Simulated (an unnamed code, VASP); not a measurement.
**Zr2TiC3: VASP beside the unnamed code**

INCAR

```
ALGO = Normal
EDIFF = 1E-6
EDIFFG = -0.04
ENCUT = 600
GGA = PE
IBRION = 2
ISIF = 3
ISMEAR = 0
LASPH = True
LCHARG = False
LREAL = False
LWAVE = False
NELM = 100
NSW = 90
PREC = Accurate
SIGMA = 0.1
```

The input KPOINTS:

```
k-points
0
Gamma
  6 6 2
```

POSCAR

```
Zr2TiC3
1.0
    3.4424098100      0.0000000000      0.0000000000
   -1.7212049100      2.9812143500      0.0000000000
    0.0000000000      0.0000000000      8.4321475300
Zr Ti C
2 1 3
Direct
    0.3333333300      0.6666666700      0.6666666700
    0.6666666700      0.3333333300      0.3333333300
    0.0000000000      0.0000000000      0.0000000000
    0.6666666700      0.3333333300      0.8333333300
    0.3333333300      0.6666666700      0.1666666700
    0.0000000000      0.0000000000      0.5000000000
```

Input for the unnamed code:

```yaml
crystal:
  lattice:
    - [3.44240981, 0.0, 0.0]
    - [-1.72120491, 2.98121435, 0.0]
    - [0.0, 0.0, 8.43214753]
  atoms:
    - { symbol: Zr, position: [0.33333333, 0.66666667, 0.66666667] }
    - { symbol: Zr, position: [0.66666667, 0.33333333, 0.33333333] }
    - { symbol: Ti, position: [0.0, 0.0, 0.0] }
    - { symbol: C, position: [0.66666667, 0.33333333, 0.83333333] }
    - { symbol: C, position: [0.33333333, 0.66666667, 0.16666667] }
    - { symbol: C, position: [0.0, 0.0, 0.5] }
basis:
  ecutwfc: 420
kpoints:
  mp_grid: { grid: [6, 6, 2] }
hamiltonian:
  xc: pbe
scf:
  occupations: { method: gaussian, width: 0.1 }
  lower_state_search: "off"
output:
  forces: true
  stress: true
  eigenvalues: true
relax:
  adjacent_minimum: "off"
  f_tol: 0.04
  max_steps: 70
  cell: { stress_tol: 0.4 }
```

Alike in both runs: task relaxation of cell and atoms; functional PBE; k mesh 6 × 6 × 2; occupations gaussian, width 0.1 eV; no spin polarisation.

|  | VASP | unnamed code |
| --- | --- | --- |
| version | VASP 6.6.1 | unnamed code |
| potentials or method | VASP PAW PBE potentials, release 64 (Zr_sv, Ti_sv, C), cutoff 600 eV | scalar-relativistic, plane waves, PAW |
| valence electrons in the cell | 48 | 48 |

|  | VASP | unnamed code | unnamed code less VASP |
| --- | --- | --- | --- |
| gap on the k mesh at the Fermi level, each at its own relaxed structure (eV) | none | none | - |
| relaxed volume (Å³/atom) | 12.11 | 12.12 | +0.016 |
| relaxed cell length with the largest relative difference (Å) | 3.256 | 3.258 | +0.0021 |

A gap of «none» marks a metal or a gap that the smearing closes.

The k mesh is coarse, so the values compare programs but aren't converged. Noted on VASP's run: the volume moved by over 15 %.

How long it took:

|  | VASP | unnamed code |
| --- | --- | --- |
| wall time | not given | 7.7 s |
| run on | 1 core | 1 thread |
| processor | Intel Xeon 6975P-C (Granite Rapids) | Intel Xeon 6975P-C (Granite Rapids) |
| launch command | `mpirun -np 1 vasp_std > vasp.out` | `dft run input.yaml --threads 1 --pin off --max-ram 2560MiB --backend cpu --events-out ev --progress --plain --runs-dir out` |

Each time is that of a single run on a shared host, so it is rough. The unnamed code's time covers its whole relaxation, of 6 steps. The unnamed code was a development build.
